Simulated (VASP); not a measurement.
# SnO (P4/nmm) in VASP: a series of runs, part 2 of 2

VASP 6.6.1.

## (3) Single point, SVWN5

This run uses another cell than the first one, of 17.06 Å³/atom.

INCAR

```
SYSTEM = SnO
PREC = Accurate
ENCUT = 1340
EDIFF = 1E-6
ISMEAR = -1
SIGMA = 0.05
LREAL = .FALSE.
LASPH = .TRUE.
NELM = 120
ALGO = Normal
ISIF = 2
LWAVE = .FALSE.
LCHARG = .FALSE.
GGA = VW
NBANDS = 28
GGA_COMPAT = .FALSE.
```

KPOINTS

```
Automatic mesh
0
G
  7 7 6
  0 0 0
```

POSCAR

```
SnO
1.0
    3.7621524798      0.0000000000      0.0000000000
    0.0000000000      3.7621524798      0.0000000000
    0.0000000000      0.0000000000      4.8208658347
Sn O
2 2
Direct
    0.5000000000      0.0000000000      0.7646261400
    0.0000000000      0.5000000000      0.2353738600
    0.0000000000      0.0000000000      0.0000000000
    0.5000000000      0.5000000000      0.0000000000
```

Potentials or basis: VASP PAW PBE potentials, release 64 (Sn_d, O_h).

Command:

```
cat potpaw_PBE.64/Sn_d/POTCAR potpaw_PBE.64/O_h/POTCAR > POTCAR
mpirun -np 1 vasp_std > vasp.out
```

OUTCAR:

```text
SYSTEM = SnO
   PREC = Accurate
   ENCUT = 1340
   EDIFF = 1E-6
   ISMEAR = -1
   LREAL = .FALSE.
   LASPH = .TRUE.
   NELM = 120
   ISIF = 2
   GGA = VW

 ion  position               nearest neighbor table
   1  0.500  0.000  0.765-   3 2.20   4 2.20   4 2.20   3 2.20   2 3.50   2 3.50   2 3.50   2 3.50
                             2 3.69   2 3.69   2 3.69   2 3.69
   2  0.000  0.500  0.235-   3 2.20   4 2.20   3 2.20   4 2.20   1 3.50   1 3.50   1 3.50   1 3.50
                             1 3.69   1 3.69   1 3.69   1 3.69
   3  0.000  0.000  0.000-   1 2.20   2 2.20   2 2.20   1 2.20
   4  0.500  0.500  0.000-   1 2.20   2 2.20   1 2.20   2 2.20

  LATTYP: Found a simple tetragonal cell.
 ALAT       =     3.7621524798
 C/A-ratio  =     1.2814116016

  Lattice vectors:

 A1 = (   3.7621524798,   0.0000000000,   0.0000000000)
 A2 = (   0.0000000000,   3.7621524798,   0.0000000000)
 A3 = (   0.0000000000,   0.0000000000,   4.8208658347)

Analysis of symmetry for initial positions (statically):
=====================================================================
 Subroutine PRICEL returns:
 Original cell was already a primitive cell.

 Routine SETGRP: Setting up the symmetry group for a
 simple tetragonal supercell.

 Subroutine GETGRP returns: Found 16 space group operations
 (whereof  8 operations were pure point group operations)
 out of a pool of 16 trial point group operations.

The static configuration has the point symmetry D_2d.
 The point group associated with its full space group is D_4h.

Analysis of symmetry for dynamics (positions and initial velocities):
=====================================================================
 Subroutine PRICEL returns:
 Original cell was already a primitive cell.

 Routine SETGRP: Setting up the symmetry group for a
 simple tetragonal supercell.

 Subroutine GETGRP returns: Found 16 space group operations
 (whereof  8 operations were pure point group operations)
 out of a pool of 16 trial point group operations.

The dynamic configuration has the point symmetry D_2d.
 The point group associated with its full space group is D_4h.

 Subroutine INISYM returns: Found 16 space group operations
 (whereof  8 operations are pure point group operations),
 and found     1 'primitive' translations

----------------------------------------------------------------------------------------

                                     Primitive cell

  volume of cell :      68.2335

  direct lattice vectors                    reciprocal lattice vectors
     3.762152480  0.000000000  0.000000000     0.265805282  0.000000000  0.000000000
     0.000000000  3.762152480  0.000000000     0.000000000  0.265805282  0.000000000
     0.000000000  0.000000000  4.820865835     0.000000000  0.000000000  0.207431618

  length of vectors
     3.762152480  3.762152480  4.820865835     0.265805282  0.265805282  0.207431618

  position of ions in fractional coordinates (direct lattice)
     0.500000000  0.000000000  0.764626140
     0.000000000  0.500000000  0.235373860
     0.000000000  0.000000000  0.000000000
     0.500000000  0.500000000  0.000000000

  ion indices of the primitive-cell ions
   primitive index   ion index
                 1           1
                 2           2
                 3           3
                 4           4

[... 30 lines left out ...]
  0.285714  0.000000  0.000000      4.000000
  0.428571  0.000000  0.000000      4.000000
  0.142857  0.142857  0.000000      4.000000
  0.285714  0.142857  0.000000      8.000000
[... 16 lines left out ...]
  0.285714  0.000000  0.333333      8.000000
  0.428571  0.000000  0.333333      8.000000
 [... further k-points ...]
   k-points           NKPTS =     40   k-points in BZ     NKDIM =     40   number of bands    NBANDS=     28
   number of dos      NEDOS =    301   number of ions     NIONS =      4
   total plane-waves  NPLWV = 138240
   dimension x,y,z NGX =    48 NGY =   48 NGZ =   60
   dimension x,y,z NGXF=    96 NGYF=   96 NGZF=  120
   ions per type =               2   2
   NGX,Y,Z   is equivalent  to a cutoff of  21.21, 21.21, 20.69 a.u.
   NGXF,Y,Z  is equivalent  to a cutoff of  42.42, 42.42, 41.38 a.u.
 SYSTEM =  SnO
   PREC   = accura    normal or accurate (medium, high low for compatibility)
   ISTART =      0    job   : 0-new  1-cont  2-samecut
   ICHARG =      2    charge: 1-file 2-atom 10-const
   ISPIN  =      1    spin polarized calculation?
   LNONCOLLINEAR =      F non collinear calculations
   LSORBIT =      F    spin-orbit coupling
   LASPH  =      T    aspherical Exc in radial PAW
   ENCUT  = 1340.0 eV  98.49 Ry    9.92 a.u.  11.23 11.23 14.39*2*pi/ulx,y,z
   NELM   =    120;   NELMIN=  2; NELMDL= -5     # of ELM steps
   EDIFF  = 0.1E-05   stopping-criterion for ELM
   LREAL  =      F    real-space projection
   EDIFFG = 0.1E-04   stopping-criterion for IOM
   NSW    =      0    number of steps for IOM
   IBRION =     -1    ionic relax: 0-MD 1-quasi-New 2-CG
   NFREE  =      0    steps in history (QN), initial steepest desc. (CG)
   ISIF   =      2    stress and relaxation
   ISYM   =      2    0-nonsym 1-usesym 2-fastsym
   POTIM  = 0.5000    time-step for ionic-motion
   TEBEG  =    0.0;   TEEND  =   0.0 temperature during run
   PSTRESS=    0.0 pullay stress
   NELECT =      40.0000    total number of electrons
   NUPDOWN=      -1.0000    fix difference up-down
   EMIN   =  10.00;   EMAX   =-10.00  energy-range for DOS
   EFERMI =   0.00;   METHOD = LEGACY
   ISMEAR =    -1;   SIGMA  =   0.05  broadening in eV -4-tet -1-fermi 0-gaus
   EFERMI_NEDOS =   21; number of points for ismear=-14 and -15
   IALGO  =     38    algorithm
   IMIX   =      4    mixing-type and parameters
     AMIX     =   0.40;   BMIX     =  1.00
     AMIX_MAG =   1.60;   BMIX_MAG =  1.00
  volume/ion in A,a.u.               =      17.06       115.12
  Fermi-wavevector in a.u.,A,eV,Ry     =   1.370131  2.589173 25.541673  1.877260
  Thomas-Fermi vector in A             =   2.495945
   LORBIT       =      0    0 simple, 1 ext, 2 COOP (PROOUT), +10 PAW based schemes
   GGA     = VW    functional components
   LHFCALC =     F    Hartree Fock is set to
   AEXX    =    0.0000 exact exchange contribution
   IVDW    =     0    specifies the selected vdW correction
   LEPSILON=     F    determine dielectric tensor
   LRPA    =     F    only Hartree local field effects (RPA)
 non-spin polarized calculation
  energy-cutoff  :     1340.00
  volume of cell :       68.23
 maximum number of plane-waves:      7621
 NGX is ok and might be reduce to    48

 number of electron      39.9999999 magnetization

 Free energy of the ion-electron system (eV)
  ---------------------------------------------------
  ext. energy  EPLUGINS =         0.00000000
  ---------------------------------------------------
  free energy    TOTEN  =       -25.72713708 eV

  energy without entropy =      -25.72661703  energy(sigma->0) =      -25.72687705

 E-fermi :   7.5506     XC(G=0): -10.7840

 val. band max:        7.3710065025   @ k =   0.0000   0.0000   0.0000
 cond. band min:       7.7075677047   @ k =   0.4286   0.4286   0.0000
 fundamental gap:      0.3365612022
 Fermi energy:         7.5506274265

 k-point     1 :       0.0000    0.0000    0.0000
  band No.  band energies     occupation
      1     -14.5763      2.00000
      2     -14.0635      2.00000
      3     -14.0635      2.00000
      4     -14.0569      2.00000
      5     -13.9967      2.00000
      6     -13.9929      2.00000
[... 733 lines left out ...]
     27      16.2272      0.00000
     28      17.0776      0.00000

 [... further k-points ...]

------------------------ aborting loop because EDIFF is reached ----------------------------------------

  FORCE on cell =-STRESS in cart. coord.  units (eV):
  Direction    XX          YY          ZZ          XY          YZ          ZX
  --------------------------------------------------------------------------------------
  -------------------------------------------------------------------------------------
  Total        0.4622916      0.4622916      0.2286001      0.0000000      0.0000000      0.0000000
  in kB       10.8549720     10.8549720      5.3677118      0.0000000      0.0000000      0.0000000
  external PRESSURE =       9.0258853 kB  Pullay stress =       0.0000000 kB

 VOLUME and BASIS-vectors are now :
 -----------------------------------------------------------------------------
  energy-cutoff  :     1340.00
  volume of cell :       68.23
      direct lattice vectors                 reciprocal lattice vectors
     3.762152480  0.000000000  0.000000000     0.265805282  0.000000000  0.000000000
     0.000000000  3.762152480  0.000000000     0.000000000  0.265805282  0.000000000
     0.000000000  0.000000000  4.820865835     0.000000000  0.000000000  0.207431618

 POSITION                                       TOTAL-FORCE (eV/Angst)
 -----------------------------------------------------------------------------------
      1.88108      0.00000      3.68616         0.000000      0.000000     -0.429103
      0.00000      1.88108      1.13471        -0.000000      0.000000      0.429103
      0.00000      0.00000      0.00000        -0.000000      0.000000     -0.000000
      1.88108      1.88108      0.00000         0.000000      0.000000     -0.000000
 -----------------------------------------------------------------------------------
    total drift:                                0.000000      0.000000      0.000000

  FREE ENERGIE OF THE ION-ELECTRON SYSTEM (eV)
  ---------------------------------------------------
  free  energy   TOTEN  =       -25.7271370814 eV

  energy  without entropy=      -25.7266170285  energy(sigma->0) =      -25.72687705
```

stdout:

```text
POSCAR found type information on POSCAR SnO
 POSCAR found :  2 types and       4 ions
 scaLAPACK will be used
 -----------------------------------------------------------------------------
|                                                                             |
|                                                                             |
|     You enforced a specific xc type in the INCAR file but a different       |
|     I HOPE YOU KNOW WHAT YOU ARE DOING!                                     |
|                                                                             |
 -----------------------------------------------------------------------------

 LDA part: xc-table for (Slater(with rela. corr.)+VWN5), standard interpolation
 POSCAR, INCAR and KPOINTS ok, starting setup
 FFT: planning ... GRIDC
 FFT: planning ... GRID_SOFT
 FFT: planning ... GRID
 WAVECAR not read
 entering main loop
```

It took 4.2 min on 1 thread of AMD EPYC 7R13 (Zen 3), shared host; peak memory 0.41 GiB.

What came out:

- Free energy: -25.7271 eV
- Pressure: 0.9 GPa
- Largest force: 0.429 eV/Å
- Band gap on the k mesh: 0.34 eV (least direct gap 1.97 eV)

Forces on the atoms (eV/Å):
```
Sn   0.000  0.000 -0.429
Sn   0.000  0.000  0.429
O    0.000  0.000  0.000
O    0.000  0.000  0.000
```

Stress tensor (GPa, compression positive):
```
1.09 0.00 0.00
0.00 1.09 0.00
0.00 0.00 0.54
```

Caveat: semilocal functionals underestimate gaps, and a narrow one can read as zero; the PAW data sets were made with another functional, which shifts forces and pressure a little; spin-orbit coupling is left out, which moves the levels of the heavy elements.

## (4) Single point, PBE

This run uses another cell than the first one, of 18.97 Å³/atom.

INCAR

```
SYSTEM = SnO
PREC = Accurate
ENCUT = 1340
EDIFF = 1E-6
ISMEAR = -1
SIGMA = 0.05
LREAL = .False.
LASPH = .True.
NELM = 120
ALGO = Normal
ISIF = 2
LWAVE = .False.
LCHARG = .False.
GGA = PE
NBANDS = 28
GGA_COMPAT = .False.
```

KPOINTS

```
Automatic mesh
0
Gamma
  7 7 6
  0 0 0
```

POSCAR

```
SnO
1.0
    3.8684194973      0.0000000000      0.0000000000
    0.0000000000      3.8684194973      0.0000000000
    0.0000000000      0.0000000000      5.0707749988
Sn O
2 2
Direct
    0.5000000000      0.0000000000      0.7714490805
    0.0000000000      0.5000000000      0.2285509195
    0.0000000000      0.0000000000      0.0000000000
    0.5000000000      0.5000000000      0.0000000000
```

Command:

```
cat potpaw_PBE.64/Sn_d/POTCAR potpaw_PBE.64/O_h/POTCAR > POTCAR
mpirun -np 1 vasp_std > vasp.out
```

It took 2.8 min on 1 thread of Intel Xeon 6975P-C (Granite Rapids), shared host; peak memory 0.54 GiB.

Results (log left out):

| Property | Result |
| --- | --- |
| Free energy | -22.7410 eV |
| Pressure | 0.1 GPa |
| Largest force | 0.072 eV/Å |
| Band gap on the k mesh | 0.73 eV (least direct gap 1.91 eV) |

Forces in eV/Å, atoms in the order of the input:
```
Sn   0.000  0.000 -0.072
Sn   0.000  0.000  0.072
O    0.000  0.000  0.000
O    0.000  0.000  0.000
```

Levels at points of the mesh, in eV from the valence-band top:
| k point | band 18 | band 19 | band 20 | band 21 | band 22 | band 23 |
| --- | --- | --- | --- | --- | --- | --- |
| (0.00, 0.00, 0.00) | -2.88 | -2.88 | 0.00 | 1.91 | 4.06 | 4.93 |
| (0.00, 0.00, 0.50) | -2.90 | -2.90 | -1.93 | 1.72 | 3.32 | 3.32 |

Caveat: semilocal functionals underestimate gaps, and a narrow one can read as zero; spin-orbit coupling is left out, which moves the levels of the heavy elements. A k mesh can miss the band edges.

## (5) Overview

| level | cell | gap on the mesh (eV) | pressure (GPa) | largest force (eV/Å) |
| --- | --- | --- | --- | --- |
| PBEsol | a = 3.743, b = 3.743, c = 4.437 Å, 4 atoms, atomic positions A | none | 5.2 | 0.08 |
| SVWN5 | a = 3.762, b = 3.762, c = 4.821 Å, 4 atoms, atomic positions B | 0.34 | 0.9 | 0.43 |
| PBE | a = 3.868, b = 3.868, c = 5.071 Å, 4 atoms, atomic positions C | 0.73 | 0.1 | 0.07 |

Alike in all rows: task single point; potentials or basis VASP PAW PBE potentials, release 64 (Sn_d, O_h); no spin polarisation; k mesh 7 × 7 × 6; cutoff (eV) 1340; smearing fermi-dirac 0.05 eV.

Caveats: semilocal functionals underestimate gaps, and a narrow one can read as zero; spin-orbit coupling is left out, which moves the levels of the heavy elements; the PAW data sets were made with another functional, which shifts forces and pressure a little (at least some runs); the cell stands under pressure (at least some runs).

Total energies depend on the potentials used, so only differences within one code and one set of settings carry meaning.

The gap in the log of VASP goes by the Fermi energy; the results here count the filled bands.